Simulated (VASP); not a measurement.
Input of a VASP 6.6.1 run:

File INCAR:

```
ALGO = Normal ; EDIFF = 1E-6
ENCUT = 520 ; GGA = PE
ISIF = 2 ; ISMEAR = -1
LASPH = T ; LCHARG = F
LREAL = F ; LWAVE = F
NBANDS = 59 ; NELM = 100
PREC = Accurate ; SIGMA = 0.06122561905347299
```

File KPOINTS:

```
k-points
0
Gamma
  11 11 11
```

POSCAR

```
Fe2O5
1.0
    4.9727283428      0.0000000000      0.0000000000
    0.0000000000      4.9727283428      0.0000000000
    0.0000000000      0.0000000000      4.9727283428
Fe O
4 10
Direct
    0.0000000000      0.0000000000      0.0000000000
    0.5000000000      0.5000000000      0.0000000000
    0.5000000000      0.0000000000      0.5000000000
    0.0000000000      0.5000000000      0.5000000000
    0.5000000000      0.0000000000      0.0000000000
    0.0000000000      0.5000000000      0.0000000000
    0.0000000000      0.0000000000      0.5000000000
    0.5000000000      0.5000000000      0.5000000000
    0.7500000000      0.7500000000      0.2500000000
    0.7500000000      0.2500000000      0.7500000000
    0.2500000000      0.7500000000      0.7500000000
    0.7500000000      0.2500000000      0.2500000000
    0.2500000000      0.7500000000      0.2500000000
    0.2500000000      0.2500000000      0.7500000000
```

Potentials or basis: VASP PAW PBE potentials, release 64 (Fe, O).

The run is started by

```bash
$ cat potpaw_PBE.64/Fe/POTCAR potpaw_PBE.64/O/POTCAR > POTCAR
$ mpirun -np 1 vasp_std > vasp.out
```

(1) Predict the pressure.

(2) Estimate the band gap on the k mesh.

## Answers

(1) -10.7 GPa.

(2) zero (band 46 reaches 4.54 eV, above the bottom of band 47 at 3.89 eV).

Caveat: the run has no spin polarisation; semilocal functionals often make such compounds metallic where correlation or magnetic order opens a gap, which also shifts bond lengths.

Timing: the PBE single point behind this (14 atoms in its input) took 27 min of wall time on one MPI rank of AMD EPYC 7571. The host was shared with other jobs.
